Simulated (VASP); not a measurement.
# GaSi2S2 (P-6m2) in VASP: notebook

GaSi2S2 is run at these levels: PBE; tasks: single point.

Program: VASP 6.6.1. These are calculated values, not measurements. Logs are shortened: lines on timing, memory, paths and dates and some standing lists are left out, and cuts for length are marked.

## Step 1: The cell of the first run

Symmetry: P-6m2, No. 187, hexagonal system. Conventional cell: a = 3.323 Å, b = 3.323 Å, c = 9.707 Å, α = 90.00°, β = 90.00°, γ = 120.00°. Within 3.9 Å of Ga (site symmetry -6m2) lie 6 S at 3.00 Å and 6 Ga at 3.32 Å. Si (site symmetry 3m) has 3 S at 2.36 Å and 1 Si at 2.37 Å within 3.1 Å. Within 3.1 Å of S (site symmetry 3m) lie 3 Si at 2.36 Å and 3 Ga at 3.00 Å.

## Step 2: Single point, PBE

INCAR reads:

```
SYSTEM = GaSi2S2
PREC = Accurate ; ENCUT = 500
EDIFF = 1E-6 ; ISMEAR = 0
SIGMA = 0.2 ; LREAL = .FALSE.
LASPH = .TRUE. ; NELM = 120
ALGO = Normal ; ISIF = 2
LWAVE = .FALSE. ; LCHARG = .FALSE.
GGA = PE ; NBANDS = 24
GGA_COMPAT = .FALSE.
```

KPOINTS reads:

```
regular mesh
0
G
  5 5 2
  0 0 0
```

POSCAR reads:

```
GaSi2S2
1.0
    3.3228366307      0.0000000000      0.0000000000
   -1.6614183154      2.8776609348      0.0000000000
    0.0000000000      0.0000000000      9.7067840576
Ga Si S
1 2 2
Direct
    0.0000000000      0.0000000000      0.0000000000
    0.3333333333      0.6666666667      0.3779236713
    0.3333333333      0.6666666667      0.6220763287
    0.6666666667      0.3333333333      0.2371182037
    0.6666666667      0.3333333333      0.7628817963
```

Potentials or basis: VASP PAW PBE potentials, release 64 (Ga_d, Si, S).

Run with:

```bash
$ cat potpaw_PBE.64/Ga_d/POTCAR potpaw_PBE.64/Si/POTCAR potpaw_PBE.64/S/POTCAR > POTCAR
$ mpirun -np 1 vasp_std > vasp.out
```

OUTCAR:

```text
SYSTEM = GaSi2S2
   PREC = Accurate
   ENCUT = 500
   EDIFF = 1E-6
   ISMEAR = 0
   LREAL = .FALSE.
   LASPH = .TRUE.
   NELM = 120
   ISIF = 2
   GGA = PE

 ion  position               nearest neighbor table
   1  0.000  0.000  0.000-
   2  0.333  0.667  0.378-   4 2.36   4 2.36   4 2.36   3 2.37
   3  0.333  0.667  0.622-   5 2.36   5 2.36   5 2.36   2 2.37
   4  0.667  0.333  0.237-   2 2.36   2 2.36   2 2.36
   5  0.667  0.333  0.763-   3 2.36   3 2.36   3 2.36

  LATTYP: Found a hexagonal cell.
 ALAT       =     3.3228366307
 C/A-ratio  =     2.9212342153

  Lattice vectors:

 A1 = (   3.3228366307,   0.0000000000,   0.0000000000)
 A2 = (  -1.6614183154,   2.8776609348,   0.0000000000)
 A3 = (   0.0000000000,   0.0000000000,   9.7067840576)

Analysis of symmetry for initial positions (statically):
=====================================================================
 Subroutine PRICEL returns:
 Original cell was already a primitive cell.

 Routine SETGRP: Setting up the symmetry group for a
 hexagonal supercell.

 Subroutine GETGRP returns: Found 12 space group operations
 (whereof 12 operations were pure point group operations)
 out of a pool of 24 trial point group operations.

The static configuration has the point symmetry D_3h.

Analysis of symmetry for dynamics (positions and initial velocities):
=====================================================================
 Subroutine PRICEL returns:
 Original cell was already a primitive cell.

 Routine SETGRP: Setting up the symmetry group for a
 hexagonal supercell.

 Subroutine GETGRP returns: Found 12 space group operations
 (whereof 12 operations were pure point group operations)
 out of a pool of 24 trial point group operations.

The dynamic configuration has the point symmetry D_3h.

 Subroutine INISYM returns: Found 12 space group operations
 (whereof 12 operations are pure point group operations),
 and found     1 'primitive' translations

----------------------------------------------------------------------------------------

                                     Primitive cell

  volume of cell :      92.8162

  direct lattice vectors                    reciprocal lattice vectors
     3.322836631  0.000000000  0.000000000     0.300947688  0.173752228  0.000000000
    -1.661418315  2.877660935  0.000000000     0.000000000  0.347504457  0.000000000
     0.000000000  0.000000000  9.706784058     0.000000000  0.000000000  0.103020732

  length of vectors
     3.322836631  3.322836631  9.706784058     0.347504457  0.347504457  0.103020732

  position of ions in fractional coordinates (direct lattice)
     0.000000000  0.000000000  0.000000000
     0.333333333  0.666666667  0.377923671
     0.333333333  0.666666667  0.622076329
     0.666666667  0.333333333  0.237118204
     0.666666667  0.333333333  0.762881796

  ion indices of the primitive-cell ions
   primitive index   ion index
                 1           1
                 2           2
                 3           3
                 4           4
                 5           5

----------------------------------------------------------------------------------------

 KPOINTS: regular mesh

Automatic generation of k-mesh.
 Grid dimensions read from file:
 generate k-points for:    5    5    2

 Generating k-lattice:

  Cartesian coordinates                     Fractional coordinates (reciprocal lattice)
     0.060189538  0.034750446  0.000000000     0.200000000  0.000000000  0.000000000
     0.000000000  0.069500891  0.000000000     0.000000000  0.200000000  0.000000000
     0.000000000  0.000000000  0.051510366     0.000000000  0.000000000  0.500000000

  Length of vectors
     0.069500891  0.069500891  0.051510366

  Shift w.r.t. Gamma in fractional coordinates (k-lattice)
     0.000000000  0.000000000  0.000000000

 Subroutine IBZKPT returns following result:
 ===========================================

 Found     10 irreducible k-points:

 Following reciprocal coordinates:
            Coordinates               Weight
  0.000000  0.000000  0.000000      1.000000
  0.200000 -0.000000  0.000000      6.000000
  0.400000  0.000000  0.000000      6.000000
  0.200000  0.200000  0.000000      6.000000
  0.400000  0.200000  0.000000      6.000000
  0.000000  0.000000  0.500000      1.000000
  0.200000 -0.000000  0.500000      6.000000
  0.400000  0.000000  0.500000      6.000000
  0.200000  0.200000  0.500000      6.000000
  0.400000  0.200000  0.500000      6.000000
   k-points           NKPTS =     10   k-points in BZ     NKDIM =     10   number of bands    NBANDS=     24
   number of dos      NEDOS =    301   number of ions     NIONS =      5
   total plane-waves  NPLWV =  41472
   dimension x,y,z NGX =    24 NGY =   24 NGZ =   72
   dimension x,y,z NGXF=    48 NGYF=   48 NGZF=  144
   ions per type =               1   2   2
   NGX,Y,Z   is equivalent  to a cutoff of  12.01, 12.01, 12.33 a.u.
   NGXF,Y,Z  is equivalent  to a cutoff of  24.02, 24.02, 24.66 a.u.
 SYSTEM =  GaSi2S2
   PREC   = accura    normal or accurate (medium, high low for compatibility)
   ISTART =      0    job   : 0-new  1-cont  2-samecut
   ICHARG =      2    charge: 1-file 2-atom 10-const
   ISPIN  =      1    spin polarized calculation?
   LNONCOLLINEAR =      F non collinear calculations
   LSORBIT =      F    spin-orbit coupling
   LASPH  =      T    aspherical Exc in radial PAW
   ENCUT  =  500.0 eV  36.75 Ry    6.06 a.u.   6.06  6.06 17.70*2*pi/ulx,y,z
   NELM   =    120;   NELMIN=  2; NELMDL= -5     # of ELM steps
   EDIFF  = 0.1E-05   stopping-criterion for ELM
   LREAL  =      F    real-space projection
   EDIFFG = 0.1E-04   stopping-criterion for IOM
   NSW    =      0    number of steps for IOM
   IBRION =     -1    ionic relax: 0-MD 1-quasi-New 2-CG
   NFREE  =      0    steps in history (QN), initial steepest desc. (CG)
   ISIF   =      2    stress and relaxation
   ISYM   =      2    0-nonsym 1-usesym 2-fastsym
   POTIM  = 0.5000    time-step for ionic-motion
   TEBEG  =    0.0;   TEEND  =   0.0 temperature during run
   PSTRESS=    0.0 pullay stress
   NELECT =      33.0000    total number of electrons
   NUPDOWN=      -1.0000    fix difference up-down
   EMIN   =  10.00;   EMAX   =-10.00  energy-range for DOS
   EFERMI =   0.00;   METHOD = LEGACY
   ISMEAR =     0;   SIGMA  =   0.20  broadening in eV -4-tet -1-fermi 0-gaus
   EFERMI_NEDOS =   21; number of points for ismear=-14 and -15
   IALGO  =     38    algorithm
   IMIX   =      4    mixing-type and parameters
     AMIX     =   0.40;   BMIX     =  1.00
     AMIX_MAG =   1.60;   BMIX_MAG =  1.00
  volume/ion in A,a.u.               =      18.56       125.27
  Fermi-wavevector in a.u.,A,eV,Ry     =   1.159769  2.191646 18.300708  1.345064
  Thomas-Fermi vector in A             =   2.296358
   LORBIT       =      0    0 simple, 1 ext, 2 COOP (PROOUT), +10 PAW based schemes
   GGA     = PE    functional components
   LHFCALC =     F    Hartree Fock is set to
   AEXX    =    0.0000 exact exchange contribution
   IVDW    =     0    specifies the selected vdW correction
   LEPSILON=     F    determine dielectric tensor
   LRPA    =     F    only Hartree local field effects (RPA)
 non-spin polarized calculation
 Gauss-broadening in eV      SIGMA  =   0.20
  energy-cutoff  :      500.00
  volume of cell :       92.82
 maximum number of plane-waves:      2380
   NGX = 13   NGY = 13   NGZ = 35

 number of electron      33.0000017 magnetization

 Free energy of the ion-electron system (eV)
  ---------------------------------------------------
  ext. energy  EPLUGINS =         0.00000000
  ---------------------------------------------------
  free energy    TOTEN  =       -21.42217710 eV

  energy without entropy =      -21.39882855  energy(sigma->0) =      -21.41050282

 E-fermi :   7.0215     XC(G=0): -10.2449

 val. band max:        6.8018384853   @ k =   0.2000   0.2000   0.5000
 cond. band min:       7.0968970696   @ k =   0.2000   0.2000   0.0000
 fundamental gap:      0.2950585843
 Fermi energy:         7.0215293553

 k-point     1 :       0.0000    0.0000    0.0000
  band No.  band energies     occupation
      1      -9.3667      2.00000
      2      -9.1539      2.00000
      3      -8.0233      2.00000
      4      -7.9812      2.00000
      5      -7.9812      2.00000
      6      -7.9587      2.00000
[... 16 lines left out ...]
     23      11.9771      0.00000
     24      13.5691      0.00000

 k-point     2 :       0.2000   -0.0000    0.0000
  band No.  band energies     occupation
      1      -8.8638      2.00000
      2      -8.6839      2.00000
      3      -8.0106      2.00000
      4      -7.9759      2.00000
      5      -7.9633      2.00000
      6      -7.9580      2.00000
[... 16 lines left out ...]
     23      11.4875      0.00000
     24      12.4969      0.00000

 k-point     3 :       0.4000    0.0000    0.0000
  band No.  band energies     occupation
      1      -8.0986      2.00000
      2      -8.0378      2.00000
      3      -7.9932      2.00000
      4      -7.9709      2.00000
      5      -7.8998      2.00000
      6      -7.6233      2.00000
[... 16 lines left out ...]
     23      11.5327      0.00000
     24      11.5561      0.00000
[... 136 lines left out ...]
 k-point     9 :       0.2000    0.2000    0.5000
  band No.  band energies     occupation
      1      -8.1567      2.00000
      2      -8.0624      2.00000
      3      -7.9920      2.00000
      4      -7.9770      2.00000
      5      -7.9369      2.00000
      6      -7.7811      2.00000
[... 16 lines left out ...]
     23      11.6673      0.00000
     24      11.7641      0.00000

 k-point    10 :       0.4000    0.2000    0.5000
  band No.  band energies     occupation
      1      -8.0676      2.00000
      2      -8.0012      2.00000
      3      -7.9892      2.00000
      4      -7.9693      2.00000
      5      -7.9175      2.00000
      6      -7.1079      2.00000
[... 16 lines left out ...]
     23      11.6602      0.00000
     24      11.9179      0.00000

------------------------ aborting loop because EDIFF is reached ----------------------------------------

  FORCE on cell =-STRESS in cart. coord.  units (eV):
  Direction    XX          YY          ZZ          XY          YZ          ZX
  --------------------------------------------------------------------------------------
  -------------------------------------------------------------------------------------
  Total       -0.1589463     -0.1589463      0.0535876      0.0000000     -0.0000000      0.0000000
  in kB       -2.7437023     -2.7437023      0.9250188      0.0000000     -0.0000000      0.0000000
  external PRESSURE =      -1.5207953 kB  Pullay stress =       0.0000000 kB

 VOLUME and BASIS-vectors are now :
 -----------------------------------------------------------------------------
  energy-cutoff  :      500.00
  volume of cell :       92.82
      direct lattice vectors                 reciprocal lattice vectors
     3.322836631  0.000000000  0.000000000     0.300947688  0.173752228  0.000000000
    -1.661418315  2.877660935  0.000000000     0.000000000  0.347504457  0.000000000
     0.000000000  0.000000000  9.706784058     0.000000000  0.000000000  0.103020732

 POSITION                                       TOTAL-FORCE (eV/Angst)
 -----------------------------------------------------------------------------------
      0.00000      0.00000      0.00000        -0.000000      0.000000      0.000000
     -0.00000      1.91844      3.66842         0.000000      0.000000     -0.006239
     -0.00000      1.91844      6.03836         0.000000      0.000000      0.006239
      1.66142      0.95922      2.30166         0.000000     -0.000000      0.020570
      1.66142      0.95922      7.40513        -0.000000      0.000000     -0.020570
 -----------------------------------------------------------------------------------
    total drift:                               -0.000000      0.000000      0.000000

  FREE ENERGIE OF THE ION-ELECTRON SYSTEM (eV)
  ---------------------------------------------------
  free  energy   TOTEN  =       -21.4221771002 eV

  energy  without entropy=      -21.3988285488  energy(sigma->0) =      -21.41050282
```

It took 9.3 s on 1 thread of AMD EPYC 9R45 (Zen 5), shared host; peak memory 0.16 GiB.

Results:

| Quantity | Value |
| --- | --- |
| Free energy | -21.4222 eV |
| Pressure | -0.2 GPa |
| Largest force | 0.021 eV/Å |

Forces in eV/Å, atoms in the order of the input:
```
Ga   0.000  0.000  0.000
Si   0.000  0.000 -0.006
Si   0.000  0.000  0.006
S    0.000  0.000  0.021
S    0.000  0.000 -0.021
```

Caveat: the k points lie up to 0.44 Å⁻¹ apart.

(Part 1 of 2 ends here.)
